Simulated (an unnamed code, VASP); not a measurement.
## Two plane-wave programs on Cu

```
Cu
1.0
    -1.45954    1.45954    1.36001
     1.45954   -1.45954    1.36001
     1.43064    1.43064   -1.36001
Cu
1
Cartesian
  0.0000 0.0000 0.0000
```

Change from the starting cell: strain -0.0200 x Voigt [0, 0, 0, 0, 0, 1], atoms carried along.

Alike in both runs: task single point; functional PBEsol; k mesh 30 × 30 × 30; occupations gaussian, width 0.15 eV; no spin polarisation.

```csv
,VASP,unnamed code
version,VASP 6.6.1,unnamed code
potentials or method,"VASP PAW PBE potentials, release 64 (Cu)","scalar-relativistic, plane waves, PAW"
plane-wave cutoff (eV),520,420
valence electrons in the cell,11,19
```

```tsv
	VASP	unnamed code	unnamed code less VASP
gap on the k mesh at the Fermi level (eV)	none	none	-
pressure (GPa)	1.2	0.1	-1.08
traceless stress, the component that is largest in VASP (GPa)	2.41	2.44	+0.025
```

VASP's potentials were made for PBE, not for PBEsol. A gap of «none» marks a metal or a gap that the smearing closes. VASP's potentials hold 11 valence electrons a cell and the unnamed code's 19, so a difference there can come from the potentials and not from the codes.

Run times:

- unnamed code: 37 s of wall time on 1 thread of an Arm Neoverse V1, started by `dft run input.yaml --threads 1 --pin off --max-ram 2560MiB --backend cpu --events-out ev --progress --plain --runs-dir out`.

Each run was timed once on a host shared with other jobs, which can slow it. A run may also have computed things that aren't shown. The unnamed code was a development build.
